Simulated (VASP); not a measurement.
## SnO2: single point with LDA

The system is SnO2.

```xyz
6
Lattice="-1.9861 1.9861 4.6830 1.9861 -1.9861 4.6830 1.9861 1.9861 -4.6830" Properties=species:S:1:pos:R:3 pbc="T T T"
Sn    0.0000    1.9861    2.3415
Sn    0.0000    0.0000    0.0000
O     0.0000    0.0000    7.4646
O     0.0000    1.9861    4.2428
O     0.0000    0.0000    1.9013
O     0.0000    1.9861    0.4402
```

This cell differs from its parent crystal: strain +0.000 along x and y, -0.080 along z.

```yaml
Program: VASP 6.6.1
Task: single point
Functional: LDA
Potentials_or_basis: VASP PAW LDA potentials, release 64 (Sn_d, O)
Cutoff: 520 eV
k_mesh: 10 × 10 × 10
Occupations: gaussian, width 0.05 eV
Spin: no spin polarisation
```

- Pressure: 25.9 GPa
- Largest force: 2.561 eV/Å
- Band gap on the k mesh: 2.97 eV (least direct gap 3.57 eV)

Forces on the atoms (eV/Å):
```
Sn   0.000  0.000  0.000
Sn   0.000  0.000  0.000
O    0.000  0.000 -2.561
O    0.000  0.000  2.561
O    0.000  0.000  2.561
O    0.000  0.000 -2.561
```

Stress tensor (GPa, compression positive):
```
13.31  0.00  0.00
 0.00 13.31  0.00
 0.00  0.00 50.99
```

Levels at points of the mesh, in eV from the valence-band top:
| k point | band 23 | band 24 | band 25 | band 26 | band 27 | band 28 | band 29 | band 30 |
| --- | --- | --- | --- | --- | --- | --- | --- | --- |
| (0.00, 0.00, 0.00) | -0.75 | -0.75 | -0.60 | -0.60 | 2.97 | 7.13 | 9.84 | 10.50 |
| (0.50, 0.00, 0.00) | -0.97 | -0.94 | -0.64 | -0.30 | 6.14 | 7.57 | 8.55 | 9.04 |
| (0.50, 0.50, 0.00) | -0.52 | -0.52 | -0.15 | -0.15 | 8.15 | 8.15 | 8.39 | 8.39 |
| (0.50, 0.50, 0.50) | -1.21 | -1.21 | -0.46 | -0.46 | 5.83 | 5.83 | 7.98 | 7.98 |

Wall time 8 min on 1 thread of Intel(R) Xeon(R) Platinum 8488C (Sapphire Rapids), on a shared host, peak memory 0.35 GiB.

Caveat: the cell differs from its parent crystal (strain +0.000 along x and y, -0.080 along z); the stress differs along the axes, from 13 to 51 GPa; spin-orbit coupling is left out, which moves the levels of the heavy elements; forces of over 1 eV/Å act on the atoms, so gaps and moduli don't describe the material at rest. A k mesh can miss the band edges.
